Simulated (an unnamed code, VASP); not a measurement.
# Two plane-wave programs on CaY3Cl2

File INCAR:

```
ALGO = Normal
EDIFF = 1E-6
EDIFFG = -0.04
ENCUT = 600
GGA = PE
IBRION = 2
ISIF = 3
ISMEAR = 0
LASPH = T
LCHARG = F
LREAL = F
LWAVE = F
NELM = 80
NSW = 90
PREC = Accurate
SIGMA = 0.1
```

The input KPOINTS:

```
k-points
0
Gamma
  3 3 4
```

Contents of POSCAR:

```
CaY3Cl2
1.0
    6.2890426400      0.0000000000      0.0000000000
   -3.1445213200      5.4464707000      0.0000000000
    0.0000000000      0.0000000000      4.1638945700
Ca Y Cl
1 3 2
Direct
    0.0000000000      0.0000000000      0.0000000000
    0.5000000000      0.0000000000      0.5000000000
    0.0000000000      0.5000000000      0.5000000000
    0.5000000000      0.5000000000      0.5000000000
    0.6666666700      0.3333333300      0.0000000000
    0.3333333300      0.6666666700      0.0000000000
```

Input for the unnamed code:

```yaml
crystal:
  lattice:
    - [6.28904264, 0.0, 0.0]
    - [-3.14452132, 5.4464707, 0.0]
    - [0.0, 0.0, 4.16389457]
  atoms:
    - { symbol: Ca, position: [0.0, 0.0, 0.0] }
    - { symbol: "Y", position: [0.5, 0.0, 0.5] }
    - { symbol: "Y", position: [0.0, 0.5, 0.5] }
    - { symbol: "Y", position: [0.5, 0.5, 0.5] }
    - { symbol: Cl, position: [0.66666667, 0.33333333, 0.0] }
    - { symbol: Cl, position: [0.33333333, 0.66666667, 0.0] }
basis:
  ecutwfc: 420
kpoints:
  mp_grid: { grid: [3, 3, 4] }
hamiltonian:
  xc: pbe
scf:
  occupations: { method: gaussian, width: 0.1 }
  lower_state_search: "off"
output:
  forces: true
  stress: true
  eigenvalues: true
relax:
  adjacent_minimum: "off"
  f_tol: 0.04
  max_steps: 70
  cell: { stress_tol: 0.4 }
```

Change from the starting cell: species swapped into the CeSi2Ir3 type (P6/mmm, No. 191).

Alike in both runs: task relaxation of cell and atoms; functional PBE; k mesh 3 × 3 × 4; occupations gaussian, width 0.1 eV; no spin polarisation.

|  | VASP | unnamed code |
| --- | --- | --- |
| version | VASP 6.6.1 | unnamed code |
| potentials or method | VASP PAW PBE potentials, release 64 (Ca_sv, Y_sv, Cl), cutoff 600 eV | scalar-relativistic, plane waves, PAW |
| valence electrons in the cell | 57 | 57 |

|  | VASP | unnamed code | unnamed code less VASP |
| --- | --- | --- | --- |
| gap on the k mesh at the Fermi level, each at its own relaxed structure (eV) | none | none | - |
| relaxed volume (Å³/atom) | 27.98 | 27.85 | -0.130 |
| relaxed cell length with the largest relative difference (Å) | 3.740 | 3.728 | -0.0120 |

A gap of «none» marks a metal or a gap that the smearing closes.

The k mesh is coarse, so the values compare programs but aren't converged. Noted on VASP's run: the volume moved by over 15 %.

Cost of the runs:

- unnamed code: 24 s of wall time on 1 thread of an Arm Neoverse V1, started by `dft run input.yaml --threads 1 --pin off --max-ram 2048MiB --backend cpu --events-out ev --progress --plain --runs-dir out`.

Each run was timed once on a host shared with other jobs, which can slow it. The unnamed code's time covers its whole relaxation, of 7 steps. The unnamed code was a development build.
